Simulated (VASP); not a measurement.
# InSb (Imm2) in VASP: further runs

Runs on InSb. Level: PBEsol. Tasks: single point.

Program: VASP 6.6.1. These are calculated values, not measurements. Logs are shortened: lines on timing, memory, paths and dates and some standing lists are left out, and cuts for length are marked.

### 1 The cell of the first run

The structure is orthorhombic, space group Imm2 (No. 44). The conventional cell has a = 4.553 Å, b = 4.678 Å, c = 6.439 Å, α = 90.00°, β = 90.00°, γ = 90.00°. In (site symmetry mm2) has 4 Sb at 2.79 to 2.84 Å within 3.7 Å. Sb (site symmetry mm2) has 4 In at 2.79 to 2.84 Å within 3.7 Å.

### 2 Single point, PBEsol

INCAR

```
PREC     = Accurate       # precision mode
ENCUT    = 500            # plane-wave cutoff, eV
EDIFF    = 1E-6           # SCF threshold, eV
ISMEAR   = 0              # smearing method
SIGMA    = 0.1            # smearing width, eV
LREAL    = False          # projectors in reciprocal space
LASPH    = True           # aspherical terms in the spheres
NELM     = 120            # most SCF steps
ALGO     = Normal         # electronic algorithm
ISIF     = 2              # what is computed and relaxed
LWAVE    = False          # write WAVECAR
LCHARG   = False          # write CHGCAR
GGA      = PS             # functional
NBANDS   = 26             # bands
GGA_COMPAT= False
```

KPOINTS

```
Automatic mesh
0
Gamma
  4 4 4
```

POSCAR

```
InSb
1.0
    4.5529599307      0.0000000000      0.0000000000
    0.0000000000      6.4388576829      0.0000000000
    0.0000000000      0.0000000000      4.6784717259
In Sb
2 2
Direct
    0.0000000000      0.0000000000      0.0000000000
    0.5000000000      0.5000000000      0.5000000000
    0.0000000000      0.2500000000      0.5000000000
    0.5000000000      0.7500000000      0.0000000000
```

Potentials or basis: VASP PAW PBE potentials, release 64 (In_d, Sb).

On the command line:

```sh
cat potpaw_PBE.64/In_d/POTCAR potpaw_PBE.64/Sb/POTCAR > POTCAR
mpirun -np 1 vasp_std > vasp.out
```

OUTCAR:

```text
PREC = Accurate
   ENCUT = 500
   EDIFF = 1E-6
   ISMEAR = 0
   LREAL = False
   LASPH = True
   NELM = 120
   ISIF = 2
   GGA = PS

 ion  position               nearest neighbor table
   1  0.000  0.000  0.000-   4 2.79   4 2.79   3 2.84   3 2.84
   2  0.500  0.500  0.500-   3 2.79   3 2.79   4 2.84   4 2.84
   3  0.000  0.250  0.500-   2 2.79   2 2.79   1 2.84   1 2.84
   4  0.500  0.750  0.000-   1 2.79   1 2.79   2 2.84   2 2.84

  LATTYP: Found a simple orthorhombic cell.
 ALAT       =     4.5529599307
 B/A-ratio  =     1.0275670766
 C/A-ratio  =     1.4142135624

  Lattice vectors:

 A1 = (  -4.5529599307,   0.0000000000,   0.0000000000)
 A2 = (   0.0000000000,   0.0000000000,   4.6784717259)
 A3 = (   0.0000000000,   6.4388576829,   0.0000000000)

Analysis of symmetry for initial positions (statically):
=====================================================================
 Subroutine PRICEL returns following result:

  LATTYP: Found a body centered orthorhombic cell.
 ALAT       =     4.5529599307
 B/A-ratio  =     1.0275670766
 C/A-ratio  =     1.4142135624

  Lattice vectors:

 A1 = (   2.2764799654,   3.2194288414,   2.3392358630)
 A2 = (  -2.2764799654,   3.2194288415,  -2.3392358630)
 A3 = (  -2.2764799653,  -3.2194288414,   2.3392358629)

   2 primitive cells build up your supercell.

 Routine SETGRP: Setting up the symmetry group for a
 simple orthorhombic supercell.

 Subroutine GETGRP returns: Found  4 space group operations
 (whereof  4 operations were pure point group operations)
 out of a pool of  8 trial point group operations.

The static configuration has the point symmetry C_2v.

Analysis of symmetry for dynamics (positions and initial velocities):
=====================================================================
 Subroutine PRICEL returns following result:

  LATTYP: Found a body centered orthorhombic cell.
 ALAT       =     4.5529599307
 B/A-ratio  =     1.0275670766
 C/A-ratio  =     1.4142135624

  Lattice vectors:

 A1 = (   2.2764799654,   3.2194288414,   2.3392358630)
 A2 = (  -2.2764799654,   3.2194288415,  -2.3392358630)
 A3 = (  -2.2764799653,  -3.2194288414,   2.3392358629)

   2 primitive cells build up your supercell.

 Routine SETGRP: Setting up the symmetry group for a
 simple orthorhombic supercell.

 Subroutine GETGRP returns: Found  4 space group operations
 (whereof  4 operations were pure point group operations)
 out of a pool of  8 trial point group operations.

The dynamic configuration has the point symmetry C_2v.

 Subroutine INISYM returns: Found  4 space group operations
 (whereof  4 operations are pure point group operations),
 and found     2 'primitive' translations

----------------------------------------------------------------------------------------

                                     Primitive cell

  volume of cell :      68.5767

  direct lattice vectors                    reciprocal lattice vectors
     2.276479965  3.219428841  2.339235863    -0.000000000  0.155307051  0.213745013
    -2.276479965  3.219428841 -2.339235863    -0.219637338  0.155307051  0.000000000
    -2.276479965 -3.219428841  2.339235863    -0.219637338  0.000000000  0.213745013

  length of vectors
     4.584660022  4.584660022  4.584660022     0.264210542  0.268999703  0.306475922

  position of ions in fractional coordinates (direct lattice)
     0.000000000  0.000000000  0.000000000
     0.750000000  0.250000000  0.500000000

  ion indices of the primitive-cell ions
   primitive index   ion index
                 1           1
                 2           3

----------------------------------------------------------------------------------------

 KPOINTS: Automatic mesh

Automatic generation of k-mesh.
 Grid dimensions read from file:
 generate k-points for:    4    4    4

 Generating k-lattice:

  Cartesian coordinates                     Fractional coordinates (reciprocal lattice)
     0.054909335  0.000000000  0.000000000     0.250000000  0.000000000  0.000000000
     0.000000000  0.038826763  0.000000000     0.000000000  0.250000000  0.000000000
     0.000000000  0.000000000  0.053436253     0.000000000  0.000000000  0.250000000

  Length of vectors
     0.054909335  0.038826763  0.053436253

  Shift w.r.t. Gamma in fractional coordinates (k-lattice)
     0.000000000  0.000000000  0.000000000

 Subroutine IBZKPT returns following result:
 ===========================================

 Found     27 irreducible k-points:

 Following reciprocal coordinates:
            Coordinates               Weight
  0.000000  0.000000  0.000000      1.000000
  0.250000  0.000000  0.000000      2.000000
  0.500000  0.000000  0.000000      1.000000
  0.000000  0.250000  0.000000      2.000000
  0.250000  0.250000  0.000000      4.000000
  0.500000  0.250000  0.000000      2.000000
[... 16 lines left out ...]
  0.250000  0.250000  0.500000      4.000000
  0.500000  0.250000  0.500000      2.000000
 [... further k-points ...]
[... 72 lines left out ...]
 Fermi energy:         4.9237418948

 k-point     1 :       0.0000    0.0000    0.0000
  band No.  band energies     occupation
      1      -9.7258      2.00000
      2      -9.6557      2.00000
      3      -9.6446      2.00000
      4      -9.6442      2.00000
      5      -9.6134      2.00000
      6      -9.5993      2.00000
[... 18 lines left out ...]
     25      10.4475      0.00000
     26      13.0273      0.00000

 k-point     2 :       0.2500    0.0000    0.0000
  band No.  band energies     occupation
      1      -9.7169      2.00000
      2      -9.6754      2.00000
      3      -9.6376      2.00000
      4      -9.6327      2.00000
      5      -9.6203      2.00000
      6      -9.6054      2.00000
[... 18 lines left out ...]
     25      10.9826      0.00000
     26      11.2114      0.00000

 k-point     3 :       0.5000    0.0000    0.0000
  band No.  band energies     occupation
      1      -9.7028      2.00000
      2      -9.7028      2.00000
      3      -9.6237      2.00000
      4      -9.6237      2.00000
      5      -9.6212      2.00000
      6      -9.6212      2.00000
[... 18 lines left out ...]
     25       9.4990      0.00000
     26       9.4990      0.00000

 k-point     4 :       0.0000    0.2500    0.0000
  band No.  band energies     occupation
      1      -9.7149      2.00000
      2      -9.6573      2.00000
      3      -9.6497      2.00000
      4      -9.6382      2.00000
      5      -9.6198      2.00000
      6      -9.6061      2.00000
[... 18 lines left out ...]
     25      11.3110      0.00000
     26      11.6699      0.00000

 k-point     5 :       0.2500    0.2500    0.0000
  band No.  band energies     occupation
      1      -9.7097      2.00000
      2      -9.6787      2.00000
      3      -9.6351      2.00000
      4      -9.6339      2.00000
      5      -9.6245      2.00000
      6      -9.6115      2.00000
[... 18 lines left out ...]
     25       9.8529      0.00000
     26      10.3662      0.00000

 k-point     6 :       0.5000    0.2500    0.0000
  band No.  band energies     occupation
      1      -9.7030      2.00000
      2      -9.7030      2.00000
      3      -9.6251      2.00000
      4      -9.6251      2.00000
      5      -9.6233      2.00000
      6      -9.6233      2.00000
[... 427 lines left out ...]
 k-point    21 :       0.5000    0.0000    0.5000
  band No.  band energies     occupation
      1      -9.7301      2.00000
      2      -9.7301      2.00000
      3      -9.6045      2.00000
      4      -9.6045      2.00000
      5      -9.6020      2.00000
      6      -9.6020      2.00000
[... 18 lines left out ...]
     25      12.9391      0.00000
     26      12.9393      0.00000

 k-point    22 :       0.0000    0.2500    0.5000
  band No.  band energies     occupation
      1      -9.6902      2.00000
      2      -9.6902      2.00000
      3      -9.6357      2.00000
      4      -9.6357      2.00000
      5      -9.6254      2.00000
      6      -9.6254      2.00000
[... 18 lines left out ...]
     25      11.0472      0.00000
     26      11.0472      0.00000

 k-point    23 :       0.2500    0.2500    0.5000
  band No.  band energies     occupation
      1      -9.7082      2.00000
      2      -9.7082      2.00000
      3      -9.6216      2.00000
      4      -9.6216      2.00000
      5      -9.6148      2.00000
      6      -9.6148      2.00000
[... 18 lines left out ...]
     25      10.4862      0.00000
     26      10.4862      0.00000

 k-point    24 :       0.5000    0.2500    0.5000
  band No.  band energies     occupation
      1      -9.7242      2.00000
      2      -9.7242      2.00000
      3      -9.6116      2.00000
      4      -9.6116      2.00000
      5      -9.6034      2.00000
      6      -9.6034      2.00000
[... 18 lines left out ...]
     25      11.5074      0.00000
     26      11.5074      0.00000

 [... further k-points ...]

------------------------ aborting loop because EDIFF is reached ----------------------------------------

  FORCE on cell =-STRESS in cart. coord.  units (eV):
  Direction    XX          YY          ZZ          XY          YZ          ZX
  --------------------------------------------------------------------------------------
  -------------------------------------------------------------------------------------
  Total        1.7922885      0.4055897     -0.4153507      0.0000000      0.0000000      0.0000000
  in kB       20.9368736      4.7379541     -4.8519783      0.0000000      0.0000000      0.0000000
  external PRESSURE =       6.9409498 kB  Pullay stress =       0.0000000 kB

 VOLUME and BASIS-vectors are now :
 -----------------------------------------------------------------------------
  energy-cutoff  :      500.00
  volume of cell :      137.15
      direct lattice vectors                 reciprocal lattice vectors
     4.552959931  0.000000000  0.000000000     0.219637338  0.000000000  0.000000000
     0.000000000  6.438857683  0.000000000     0.000000000  0.155307051  0.000000000
     0.000000000  0.000000000  4.678471726     0.000000000  0.000000000  0.213745013

 POSITION                                       TOTAL-FORCE (eV/Angst)
 -----------------------------------------------------------------------------------
      0.00000      0.00000      0.00000        -0.000000      0.214318     -0.000000
      2.27648      3.21943      2.33924         0.000000      0.214318      0.000000
      0.00000      1.60971      2.33924        -0.000000     -0.214318     -0.000000
      2.27648      4.82914      0.00000        -0.000000     -0.214318     -0.000000
 -----------------------------------------------------------------------------------
    total drift:                                0.000000     -0.000718      0.000000

  FREE ENERGIE OF THE ION-ELECTRON SYSTEM (eV)
  ---------------------------------------------------
  free  energy   TOTEN  =       -15.2788717781 eV

  energy  without entropy=      -15.2767455305  energy(sigma->0) =      -15.27780865
```

It took 74 s on 1 thread of AMD EPYC 9755, shared host; peak memory 0.24 GiB.

What came out:

* Free energy: -15.2789 eV
* Pressure: 0.7 GPa
* Largest force: 0.214 eV/Å
* Band gap on the k mesh: 0.04 eV

Forces in eV/Å, atoms in the order of the input:
```
In   0.000  0.214  0.000
In   0.000  0.214  0.000
Sb   0.000 -0.214  0.000
Sb   0.000 -0.214  0.000
```

Caveat: semilocal functionals underestimate gaps, and a narrow one can read as zero; the PAW data sets were made with another functional, which shifts forces and pressure a little; spin-orbit coupling is left out, which moves the levels of the heavy elements.

### 3 Single point, PBEsol

This run uses another cell than the first one, of 34.10 Å³/atom.

INCAR

```
SYSTEM = InSb
ALGO     = Normal         ! electronic algorithm
EDIFF    = 1E-6           ! SCF threshold, eV
ENCUT    = 500            ! plane-wave cutoff, eV
GGA      = PS             ! functional
GGA_COMPAT= .False.      
ISIF     = 2              ! what is computed and relaxed
ISMEAR   = 0              ! smearing method
LASPH    = .True.         ! aspherical terms in the spheres
LCHARG   = .False.        ! write CHGCAR
LREAL    = .False.        ! projectors in reciprocal space
LWAVE    = .False.        ! write WAVECAR
NBANDS   = 26             ! bands
NELM     = 120            ! most SCF steps
PREC     = Accurate       ! precision mode
SIGMA    = 0.1            ! smearing width, eV
```

KPOINTS

```
k-points
0
Gamma
  10 8 10
  0 0 0
```

POSCAR

```
InSb
1.0
    4.5529599307      0.0000000000      0.0000000000
    0.0000000000      6.4388576829      0.0000000000
    0.0000000000      0.0000000000      4.6521581163
In Sb
2 2
Direct
    0.0000000000      0.0019322423      0.0000000000
    0.5000000000      0.5019322423      0.5000000000
    0.0000000000      0.2480677577      0.5000000000
    0.5000000000      0.7480677577      0.0000000000
```

Potentials or basis: VASP PAW PBE potentials, release 64 (In_d, Sb).

On the command line:

```sh
cat potpaw_PBE.64/In_d/POTCAR potpaw_PBE.64/Sb/POTCAR > POTCAR
mpirun -np 1 vasp_std > vasp.out
```

Run time: 11 min. Hardware: 1 thread of AMD EPYC 9755, shared host; peak memory 0.59 GiB.

It converged, with:

| Property | Result |
| --- | --- |
| Free energy | -15.3901 eV |
| Pressure | 0.7 GPa |
| Band gap on the k mesh | 0.02 eV |

Stress tensor (GPa, compression positive):
```
1.21 0.00 0.00
0.00 0.89 0.00
0.00 0.00 0.03
```

Levels at points of the mesh, in eV from the valence-band top:
```csv
k point,band 14,band 15,band 16,band 17,band 18,band 19,band 20,band 21,band 22,band 23
"(0.00, 0.00, 0.00)",-2.44,-2.24,-0.33,-0.13,0.00,0.02,1.04,1.33,2.83,2.89
"(0.50, 0.00, 0.00)",-4.97,-2.76,-2.76,-1.21,-1.21,1.78,1.78,4.31,4.31,4.42
"(0.00, 0.50, 0.00)",-3.71,-1.60,-1.60,-1.41,-1.41,1.41,1.41,2.44,2.44,5.22
"(0.50, 0.50, 0.00)",-5.66,-1.16,-1.16,-1.02,-1.02,0.33,0.33,3.66,3.66,3.74
"(0.00, 0.00, 0.50)",-4.99,-2.79,-2.79,-1.06,-1.06,2.03,2.03,4.41,4.41,4.49
"(0.50, 0.00, 0.50)",-5.99,-2.29,-2.29,-2.28,-2.28,1.24,1.24,1.25,1.25,7.98
"(0.00, 0.50, 0.50)",-5.70,-1.00,-1.00,-1.00,-1.00,0.52,0.52,3.76,3.76,3.79
"(0.50, 0.50, 0.50)",-5.87,-2.91,-2.91,-2.79,-2.79,3.49,3.49,3.93,3.93,4.21
```

Caveat: the smearing spreads over this small gap; semilocal functionals underestimate gaps, and a narrow one can read as zero; the PAW data sets were made with another functional, which shifts forces and pressure a little; spin-orbit coupling is left out, which moves the levels of the heavy elements. A k mesh can miss the band edges.

### 4 Single point, PBEsol

INCAR

```
SYSTEM = InSb
PREC = Accurate
ENCUT = 500
EDIFF = 1E-6
ISMEAR = 0
SIGMA = 0.1
LREAL = .False.
LASPH = .True.
NELM = 120
ALGO = Normal
ISIF = 2
LWAVE = .False.
LCHARG = .False.
GGA = PS
NBANDS = 26
GGA_COMPAT = .False.
```

KPOINTS

```
Automatic mesh
0
Gamma
  10 8 10
  0 0 0
```

POSCAR

```
InSb
1.0
    4.5529599307      0.0000000000      0.0000000000
    0.0000000000      6.4388576829      0.0000000000
    0.0000000000      0.0000000000      4.6784717259
In Sb
2 2
Direct
    0.0000000000      0.0000000000      0.0000000000
    0.5000000000      0.5000000000      0.5000000000
    0.0000000000      0.2500000000      0.5000000000
    0.5000000000      0.7500000000      0.0000000000
```

On the command line:

```sh
cat potpaw_PBE.64/In_d/POTCAR potpaw_PBE.64/Sb/POTCAR > POTCAR
mpirun -np 1 vasp_std > vasp.out
```

Run time: 10 min. Hardware: 1 thread of AMD EPYC 9755, shared host; peak memory 0.58 GiB.

Results (log left out):

* Free energy: -15.3829 eV
* Pressure: 0.5 GPa
* Largest force: 0.207 eV/Å
* Band gap on the k mesh: 0.04 eV

Forces in eV/Å, atoms in the order of the input:
```
In   0.000  0.207  0.000
In   0.000  0.207  0.000
Sb   0.000 -0.207  0.000
Sb   0.000 -0.207  0.000
```

Stress tensor (GPa, compression positive):
```
 1.67  0.00  0.00
 0.00  0.73  0.00
 0.00  0.00 -0.91
```

Levels at points of the mesh, in eV from the valence-band top:
| k point | band 16 | band 17 | band 18 | band 19 | band 20 | band 21 |
| --- | --- | --- | --- | --- | --- | --- |
| (0.00, 0.00, 0.00) | -0.34 | -0.06 | 0.00 | 0.04 | 1.09 | 1.34 |
| (0.50, 0.00, 0.00) | -2.70 | -1.15 | -1.15 | 1.81 | 1.81 | 4.35 |
| (0.00, 0.50, 0.00) | -1.55 | -1.38 | -1.38 | 1.44 | 1.44 | 2.46 |
| (0.50, 0.50, 0.00) | -1.09 | -1.02 | -1.02 | 0.37 | 0.37 | 3.62 |
| (0.00, 0.00, 0.50) | -2.73 | -1.06 | -1.06 | 2.04 | 2.04 | 4.42 |
| (0.50, 0.00, 0.50) | -2.24 | -2.23 | -2.23 | 1.29 | 1.29 | 1.30 |
| (0.00, 0.50, 0.50) | -1.00 | -0.91 | -0.91 | 0.53 | 0.53 | 3.75 |
| (0.50, 0.50, 0.50) | -2.86 | -2.73 | -2.73 | 3.52 | 3.52 | 3.97 |

Caveat: the smearing spreads over this small gap; semilocal functionals underestimate gaps, and a narrow one can read as zero; the PAW data sets were made with another functional, which shifts forces and pressure a little; spin-orbit coupling is left out, which moves the levels of the heavy elements. A k mesh can miss the band edges.

### 5 Overview

| cell | k mesh | gap on the mesh (eV) | pressure (GPa) | largest force (eV/Å) |
| --- | --- | --- | --- | --- |
| a = 4.553, b = 6.439, c = 4.678 Å, 4 atoms, atomic positions A | 4 × 4 × 4 | 0.04 | 0.7 | 0.21 |
| a = 4.553, b = 6.439, c = 4.652 Å, 4 atoms, atomic positions B | 10 × 8 × 10 | 0.02 | 0.7 | - |
| a = 4.553, b = 6.439, c = 4.678 Å, 4 atoms, atomic positions A | 10 × 8 × 10 | 0.04 | 0.5 | 0.21 |

Alike in all rows: task single point; level PBEsol; potentials or basis VASP PAW PBE potentials, release 64 (In_d, Sb); no spin polarisation; cutoff (eV) 500; smearing gaussian 0.1 eV.

Caveats: semilocal functionals underestimate gaps, and a narrow one can read as zero; the PAW data sets were made with another functional, which shifts forces and pressure a little; spin-orbit coupling is left out, which moves the levels of the heavy elements; the smearing spreads over this small gap (at least some runs).

Absolute energies hang on the potentials; compare differences alone.
